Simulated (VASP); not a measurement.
# GaSb (I-4m2) in VASP: notebook

The runs below take GaSb through single point, with PBE.

All numbers are computed with VASP 6.6.1; they aren't measurements. Logs are shortened: lines on timing, memory, paths and dates and some standing lists are left out, and cuts for length are marked.

## (1) The cell of the first run

The structure is tetragonal, space group I-4m2 (No. 119). Conventional cell: a = 4.413 Å, b = 4.413 Å, c = 5.916 Å, α = 90.00°, β = 90.00°, γ = 90.00°. Within 3.5 Å of Ga (site symmetry -4m2) lie 4 Sb at 2.66 Å. Sb (site symmetry -4m2) has 4 Ga at 2.66 Å within 3.5 Å.

## (2) Single point, PBE (28.80 Å³/atom)

INCAR

```
SYSTEM = GaSb
ALGO     = Normal         ! electronic algorithm
EDIFF    = 1E-7           ! SCF threshold, eV
ENCUT    = 520            ! plane-wave cutoff, eV
GGA      = PE             ! functional
ISIF     = 2              ! what is computed and relaxed
ISMEAR   = 0              ! smearing method
LASPH    = .TRUE.         ! aspherical terms in the spheres
LCHARG   = .FALSE.        ! write CHGCAR
LREAL    = .FALSE.        ! projectors in reciprocal space
LWAVE    = .FALSE.        ! write WAVECAR
NBANDS   = 16             ! bands
NELM     = 100            ! most SCF steps
PREC     = Accurate       ! precision mode
SIGMA    = 0.15           ! smearing width, eV
```

KPOINTS

```
k-points
0
G
  14 14 14
  0 0 0
```

POSCAR

```
GaSb
1.0
    0.0000000000      2.9579647941      3.1202160275
    3.1202160275      0.0000000000      3.1202160275
    3.1202160275      2.9579647941      0.0000000000
Ga Sb
1 1
Direct
    0.0000000000      0.0000000000      0.0000000000
    0.7500000000      0.7500000000      0.7500000000
```

Potentials or basis: VASP PAW PBE potentials, release 64 (Ga_d, Sb).

Command:

```sh
$ cat potpaw_PBE.64/Ga_d/POTCAR potpaw_PBE.64/Sb/POTCAR > POTCAR
$ mpirun -np 1 vasp_std > vasp.out
```

OUTCAR:

```text
SYSTEM = GaSb
   EDIFF = 1E-7
   ENCUT = 520
   GGA = PE
   ISIF = 2
   ISMEAR = 0
   LASPH = .TRUE.
   LREAL = .FALSE.
   NELM = 100
   PREC = Accurate

 ion  position               nearest neighbor table
   1  0.000  0.000  0.000-   2 2.66   2 2.66   2 2.66   2 2.66
   2  0.750  0.750  0.750-   1 2.66   1 2.66   1 2.66   1 2.66

  LATTYP: Found a body centered tetragonal cell.
 ALAT       =     4.4126518236
 C/A-ratio  =     1.3406744571

  Lattice vectors:

 A1 = (   0.0000000000,  -2.9579647941,   3.1202160275)
 A2 = (   0.0000000000,  -2.9579647941,  -3.1202160275)
 A3 = (   3.1202160275,   2.9579647941,   0.0000000000)

Analysis of symmetry for initial positions (statically):
=====================================================================
 Subroutine PRICEL returns:
 Original cell was already a primitive cell.

 Routine SETGRP: Setting up the symmetry group for a
 body centered tetragonal supercell.

 Subroutine GETGRP returns: Found  8 space group operations
 (whereof  8 operations were pure point group operations)
 out of a pool of 16 trial point group operations.

The static configuration has the point symmetry D_2d.

Analysis of symmetry for dynamics (positions and initial velocities):
=====================================================================
 Subroutine PRICEL returns:
 Original cell was already a primitive cell.

 Routine SETGRP: Setting up the symmetry group for a
 body centered tetragonal supercell.

 Subroutine GETGRP returns: Found  8 space group operations
 (whereof  8 operations were pure point group operations)
 out of a pool of 16 trial point group operations.

The dynamic configuration has the point symmetry D_2d.

 Subroutine INISYM returns: Found  8 space group operations
 (whereof  8 operations are pure point group operations),
 and found     1 'primitive' translations

----------------------------------------------------------------------------------------

                                     Primitive cell

  volume of cell :      57.5960

  direct lattice vectors                    reciprocal lattice vectors
     0.000000000  2.957964794  3.120216028    -0.160245315  0.169035142  0.160245315
     3.120216028  0.000000000  3.120216028     0.160245315 -0.169035142  0.160245315
     3.120216028  2.957964794  0.000000000     0.160245315  0.169035142 -0.160245315

  length of vectors
     4.299453893  4.412651824  4.299453893     0.282718944  0.282718944  0.282718944

[... 74 lines left out ...]
   ISPIN  =      1    spin polarized calculation?
   LNONCOLLINEAR =      F non collinear calculations
   LSORBIT =      F    spin-orbit coupling
   LASPH  =      T    aspherical Exc in radial PAW
   ENCUT  =  520.0 eV  38.22 Ry    6.18 a.u.   7.99  8.20  7.99*2*pi/ulx,y,z
   NELM   =    100;   NELMIN=  2; NELMDL= -5     # of ELM steps
   EDIFF  = 0.1E-06   stopping-criterion for ELM
   LREAL  =      F    real-space projection
   EDIFFG = 0.1E-05   stopping-criterion for IOM
   NSW    =      0    number of steps for IOM
   IBRION =     -1    ionic relax: 0-MD 1-quasi-New 2-CG
   NFREE  =      0    steps in history (QN), initial steepest desc. (CG)
   ISIF   =      2    stress and relaxation
   ISYM   =      2    0-nonsym 1-usesym 2-fastsym
   POTIM  = 0.5000    time-step for ionic-motion
   TEBEG  =    0.0;   TEEND  =   0.0 temperature during run
   PSTRESS=    0.0 pullay stress
   NELECT =      18.0000    total number of electrons
   NUPDOWN=      -1.0000    fix difference up-down
   EMIN   =  10.00;   EMAX   =-10.00  energy-range for DOS
   EFERMI =   0.00;   METHOD = LEGACY
   ISMEAR =     0;   SIGMA  =   0.15  broadening in eV -4-tet -1-fermi 0-gaus
   EFERMI_NEDOS =   21; number of points for ismear=-14 and -15
   IALGO  =     38    algorithm
   IMIX   =      4    mixing-type and parameters
     AMIX     =   0.40;   BMIX     =  1.00
     AMIX_MAG =   1.60;   BMIX_MAG =  1.00
  volume/ion in A,a.u.               =      28.80       194.34
  Fermi-wavevector in a.u.,A,eV,Ry     =   1.110968  2.099425 16.792990  1.234250
  Thomas-Fermi vector in A             =   2.247526
   LORBIT       =      0    0 simple, 1 ext, 2 COOP (PROOUT), +10 PAW based schemes
   GGA     = PE    functional components
   LHFCALC =     F    Hartree Fock is set to
   AEXX    =    0.0000 exact exchange contribution
   IVDW    =     0    specifies the selected vdW correction
   LEPSILON=     F    determine dielectric tensor
   LRPA    =     F    only Hartree local field effects (RPA)
 non-spin polarized calculation
 Gauss-broadening in eV      SIGMA  =   0.15
  energy-cutoff  :      520.00
  volume of cell :       57.60
 maximum number of plane-waves:      1586
   NGX = 15   NGY = 17   NGZ = 15

 number of electron      17.9999994 magnetization

 Free energy of the ion-electron system (eV)
  ---------------------------------------------------
  ext. energy  EPLUGINS =         0.00000000
  ---------------------------------------------------
  free energy    TOTEN  =        -7.34469117 eV

  energy without entropy =       -7.34447278  energy(sigma->0) =       -7.34458198

 E-fermi :   4.9809     XC(G=0):  -9.0667

 val. band max:        4.8175713721   @ k =   0.0714   0.0000   0.0000
 cond. band min:       4.9953224190   @ k =   0.0000   0.0000   0.0000
 fundamental gap:      0.1777510469
 Fermi energy:         4.9808797443

 k-point     1 :       0.0000    0.0000    0.0000
  band No.  band energies     occupation
      1     -10.2160      2.00000
      2     -10.2160      2.00000
      3     -10.2087      2.00000
      4     -10.1690      2.00000
      5     -10.1617      2.00000
      6      -6.6220      2.00000
[... 433 lines left out ...]
      3     -10.2016      2.00000
      4     -10.1695      2.00000
      5     -10.1626      2.00000
      6      -5.9004      2.00000
[... 8 lines left out ...]
     15      13.0892      0.00000
     16      13.6645      0.00000

 [... further k-points ...]
[... 5 lines left out ...]
  --------------------------------------------------------------------------------------
  -------------------------------------------------------------------------------------
  Total        0.4964740      1.2253468      0.4964740      0.0000000      0.0000000      0.0000000
  in kB       13.8106705     34.0860979     13.8106705      0.0000000      0.0000000      0.0000000
  external PRESSURE =      20.5691463 kB  Pullay stress =       0.0000000 kB

 VOLUME and BASIS-vectors are now :
 -----------------------------------------------------------------------------
  energy-cutoff  :      520.00
  volume of cell :       57.60
      direct lattice vectors                 reciprocal lattice vectors
     0.000000000  2.957964794  3.120216028    -0.160245315  0.169035142  0.160245315
     3.120216028  0.000000000  3.120216028     0.160245315 -0.169035142  0.160245315
     3.120216028  2.957964794  0.000000000     0.160245315  0.169035142 -0.160245315

 POSITION                                       TOTAL-FORCE (eV/Angst)
 -----------------------------------------------------------------------------------
      0.00000      0.00000      0.00000        -0.000000     -0.000000     -0.000000
      4.68032      4.43695      4.68032         0.000000      0.000000      0.000000
 -----------------------------------------------------------------------------------
    total drift:                                0.000000      0.000001      0.000000

  FREE ENERGIE OF THE ION-ELECTRON SYSTEM (eV)
  ---------------------------------------------------
  free  energy   TOTEN  =        -7.3446911740 eV

  energy  without entropy=       -7.3444727779  energy(sigma->0) =       -7.34458198
```

OSZICAR:

```text
N       E                     dE             d eps       ncg     rms          rms(c)
DAV:   1     0.835064660474E+02    0.83506E+02   -0.85861E+03  7872   0.139E+03
DAV:   2    -0.829043078958E+00   -0.84336E+02   -0.81200E+02  9312   0.302E+02
DAV:   3    -0.727914158688E+01   -0.64501E+01   -0.64352E+01  9360   0.656E+01
DAV:   4    -0.739561688761E+01   -0.11648E+00   -0.11646E+00 10040   0.993E+00
DAV:   5    -0.739831726962E+01   -0.27004E-02   -0.27003E-02  9848   0.132E+00    0.315E+00
DAV:   6    -0.735593754940E+01    0.42380E-01   -0.62105E-02 11272   0.386E+00    0.188E+00
DAV:   7    -0.734325280159E+01    0.12685E-01   -0.37153E-02  9192   0.156E+00    0.344E-01
DAV:   8    -0.734417750283E+01   -0.92470E-03   -0.42925E-03 10336   0.744E-01    0.819E-02
DAV:   9    -0.734464197298E+01   -0.46447E-03   -0.65816E-04  9488   0.198E-01    0.325E-02
DAV:  10    -0.734467029528E+01   -0.28322E-04   -0.35836E-05 10304   0.379E-02    0.883E-03
DAV:  11    -0.734469054368E+01   -0.20248E-04   -0.27967E-05  9200   0.344E-02    0.611E-03
DAV:  12    -0.734469124453E+01   -0.70085E-06   -0.13033E-06 10440   0.833E-03    0.770E-04
DAV:  13    -0.734469117400E+01    0.70529E-07   -0.52885E-08  7192   0.221E-03
   1 F= -.73446912E+01 E0= -.73445820E+01  d E =-.218396E-03
```

stdout:

```text
POSCAR found type information on POSCAR GaSb
 POSCAR found :  2 types and       2 ions
 scaLAPACK will be used
 LDA part: xc-table for (Slater+PW92), standard interpolation
 POSCAR, INCAR and KPOINTS ok, starting setup
 FFT: planning ... GRIDC
 FFT: planning ... GRID_SOFT
 FFT: planning ... GRID
 WAVECAR not read
 entering main loop
```

Wall time 66 s (1 thread of Intel Xeon 6975P-C (Granite Rapids), shared host); peak memory 0.37 GiB.

Results:

```
Free energy            : -7.3447 eV
Pressure               : 2.1 GPa
Band gap on the k mesh : 0.18 eV (least direct gap 0.21 eV)
```

Levels at points of the mesh, in eV from the valence-band top:
```csv
k point,band 6,band 7,band 8,band 9,band 10,band 11,band 12,band 13
"(0.00, 0.00, 0.00)",-11.44,-0.11,-0.11,-0.04,0.18,2.68,2.84,2.84
"(0.50, 0.00, 0.00)",-9.83,-6.34,-1.34,-0.96,0.35,3.60,3.93,6.49
"(0.50, 0.50, 0.00)",-9.07,-6.87,-2.47,-2.42,1.04,1.37,8.46,8.50
"(0.50, 0.00, 0.50)",-8.89,-6.63,-2.76,-2.76,0.64,1.05,8.65,8.65
```

Caveat: semilocal functionals underestimate gaps, and a narrow one can read as zero; spin-orbit coupling is left out, which moves the levels of the heavy elements. A k mesh can miss the band edges.

## (3) Single point, PBE (30.00 Å³/atom)

This run uses another cell than the first one, of 30.00 Å³/atom.

INCAR

```
  PREC = Accurate
  ENCUT = 520
  EDIFF = 1E-6
  ISMEAR = 0
  SIGMA = 0.15
  LREAL = False
  LASPH = True
  NELM = 100
  ALGO = Normal
  ISIF = 2
  LWAVE = False
  LCHARG = True
  GGA = PE
  LELF = True
  LVHAR = True
  NBANDS = 16
```

KPOINTS

```
Automatic mesh
0
Gamma
  14 14 14
```

POSCAR

```
GaSb
1.0
    0.0000000000      2.9455366002      3.1912639223
    3.1912639223      0.0000000000      3.1912639223
    3.1912639223      2.9455366002      0.0000000000
Ga Sb
1 1
Direct
    0.0000000000      0.0000000000      0.0000000000
    0.7500000000      0.7500000000      0.7500000000
```

Potentials or basis: VASP PAW PBE potentials, release 64 (Ga_d, Sb).

Command:

```sh
$ cat potpaw_PBE.64/Ga_d/POTCAR potpaw_PBE.64/Sb/POTCAR > POTCAR
$ mpirun -np 1 vasp_std > vasp.out
```

It took 64 s on 1 thread of Intel Xeon 6975P-C (Granite Rapids), shared host; peak memory 0.37 GiB.

The run converged. Its results:

* Free energy: -7.3436 eV
* Pressure: 0.0 GPa
* Band gap on the k mesh: 0.20 eV (least direct gap 0.39 eV)

Stress tensor (GPa, compression positive):
```
-0.95  0.00  0.00
 0.00  1.88  0.00
 0.00  0.00 -0.95
```

Levels at points of the mesh, in eV from the valence-band top:
| k point | band 6 | band 7 | band 8 | band 9 | band 10 | band 11 | band 12 | band 13 |
| --- | --- | --- | --- | --- | --- | --- | --- | --- |
| (0.00, 0.00, 0.00) | -11.19 | -0.38 | -0.18 | -0.18 | 0.22 | 2.62 | 2.86 | 2.86 |
| (0.50, 0.00, 0.00) | -9.68 | -6.18 | -1.39 | -0.85 | 0.20 | 3.51 | 3.98 | 6.51 |
| (0.50, 0.50, 0.00) | -9.01 | -6.75 | -2.31 | -2.25 | 1.11 | 1.46 | 8.02 | 8.08 |
| (0.50, 0.00, 0.50) | -8.76 | -6.41 | -2.74 | -2.74 | 0.54 | 1.01 | 8.37 | 8.37 |

Caveat: semilocal functionals underestimate gaps, and a narrow one can read as zero; spin-orbit coupling is left out, which moves the levels of the heavy elements. A k mesh can miss the band edges.

## (4) Single point, PBE (30.00 Å³/atom)

This run uses another cell than the first one, of 30.00 Å³/atom.

INCAR

```
ALGO     = Normal         # electronic algorithm
EDIFF    = 1E-6           # SCF threshold, eV
ENCUT    = 520            # plane-wave cutoff, eV
GGA      = PE             # functional
ISIF     = 2              # what is computed and relaxed
ISMEAR   = 0              # smearing method
LASPH    = T              # aspherical terms in the spheres
LCHARG   = T              # write CHGCAR
LELF     = T              # ELF
LREAL    = F              # projectors in reciprocal space
LVHAR    = T            
LWAVE    = F              # write WAVECAR
NBANDS   = 16             # bands
NELM     = 100            # most SCF steps
PREC     = Accurate       # precision mode
SIGMA    = 0.15           # smearing width, eV
```

KPOINTS

```
k-points
0
Gamma
  14 14 14
```

POSCAR

```
GaSb
1.0
    0.0000000000      2.9984870743      3.1629610488
    3.1629610488      0.0000000000      3.1629610488
    3.1629610488      2.9984870743      0.0000000000
Ga Sb
1 1
Direct
    0.0000000000      0.0000000000      0.0000000000
    0.7500000000      0.7500000000      0.7500000000
```

Command:

```sh
$ cat potpaw_PBE.64/Ga_d/POTCAR potpaw_PBE.64/Sb/POTCAR > POTCAR
$ mpirun -np 1 vasp_std > vasp.out
```

It took 68 s on 1 thread of Intel Xeon 6975P-C (Granite Rapids), shared host; peak memory 0.37 GiB.

It converged, with:

* Free energy: -7.3598 eV
* Pressure: 0.0 GPa
* Band gap on the k mesh: 0.17 eV (least direct gap 0.27 eV)

Stress tensor (GPa, compression positive):
```
-0.63  0.00  0.00
 0.00  1.38  0.00
 0.00  0.00 -0.63
```

Levels at points of the mesh, in eV from the valence-band top:
| k point | band 7 | band 8 | band 9 | band 10 | band 11 | band 12 |
| --- | --- | --- | --- | --- | --- | --- |
| (0.00, 0.00, 0.00) | -0.32 | -0.10 | -0.10 | 0.17 | 2.69 | 2.85 |
| (0.50, 0.00, 0.00) | -6.15 | -1.27 | -0.90 | 0.27 | 3.61 | 3.91 |
| (0.50, 0.50, 0.00) | -6.68 | -2.33 | -2.29 | 1.08 | 1.44 | 8.21 |
| (0.50, 0.00, 0.50) | -6.45 | -2.62 | -2.62 | 0.69 | 1.14 | 8.40 |

Caveat: semilocal functionals underestimate gaps, and a narrow one can read as zero; spin-orbit coupling is left out, which moves the levels of the heavy elements.

## (5) The runs side by side

```csv
cell,gap on the mesh (eV),pressure (GPa)
"a = 4.299, b = 4.413 Å, angles 59.1, 61.7, 59.1°, 2 atoms",0.18,2.1
"a = 4.343, b = 4.513 Å, angles 58.7, 62.6, 58.7°, 2 atoms",0.20,0.0
"a = 4.358, b = 4.473 Å, angles 59.1, 61.7, 59.1°, 2 atoms",0.17,0.0
```

Alike in all rows: task single point; level PBE; potentials or basis VASP PAW PBE potentials, release 64 (Ga_d, Sb); no spin polarisation; k mesh 14 × 14 × 14; cutoff (eV) 520; smearing gaussian 0.15 eV.

Caveats: semilocal functionals underestimate gaps, and a narrow one can read as zero; spin-orbit coupling is left out, which moves the levels of the heavy elements.

Absolute energies hang on the potentials; compare differences alone.
